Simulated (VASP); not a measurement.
**CdTe: single point with PBE**

The system is CdTe.

```
CELL_PARAMETERS angstrom
4.58347 0.00000 0.00000
0.00000 4.58347 0.00000
0.00000 0.00000 6.48200
ATOMIC_POSITIONS crystal
Cd 0.00000 0.00000 0.00000
Cd 0.50000 0.50000 0.50000
Te 0.50000 0.00000 0.25000
Te 0.00000 0.50000 0.75000
```

- Program: VASP 6.6.1
- Task: single point
- Functional: PBE
- Potentials or basis: VASP PAW PBE potentials, release 64 (Cd, Te)
- Cutoff: 500 eV
- k mesh: 6 × 6 × 4
- Occupations: gaussian, width 0.01 eV
- Spin: no spin polarisation
- Dipole correction: no
- Further INCAR settings: ALGO = Normal; EDIFF = 1e-06; NBANDS = 26

```json
{"Pressure": "2.7 GPa", "Band gap on the k mesh": "0.77 eV"}
```

Levels at points of the mesh, in eV from the valence-band top:
| k point | band 15 | band 16 | band 17 | band 18 | band 19 | band 20 | band 21 | band 22 |
| --- | --- | --- | --- | --- | --- | --- | --- | --- |
| (0.00, 0.00, 0.00) | -1.86 | 0.00 | 0.00 | 0.00 | 0.77 | 2.61 | 2.67 | 4.60 |
| (0.50, 0.00, 0.00) | -2.14 | -2.14 | -0.81 | -0.81 | 3.14 | 3.14 | 5.21 | 5.21 |
| (0.50, 0.50, 0.00) | -1.86 | -1.86 | -1.86 | -1.86 | 2.61 | 2.61 | 2.67 | 2.67 |
| (0.00, 0.00, 0.50) | -1.09 | -1.09 | -1.09 | -1.09 | 2.94 | 2.94 | 3.34 | 3.34 |
| (0.50, 0.00, 0.50) | -0.77 | -0.77 | -0.77 | -0.77 | 1.82 | 1.82 | 5.19 | 5.19 |
| (0.50, 0.50, 0.50) | -2.32 | -2.32 | -2.20 | -2.20 | 4.25 | 4.25 | 4.68 | 4.68 |

Run time: 92 s on 1 thread of Intel Xeon 8481C, with other jobs on the host, peak memory 0.29 GiB.

Caveat: semilocal functionals underestimate gaps, and a narrow one can read as zero; spin-orbit coupling is left out, which moves the levels of the heavy elements.
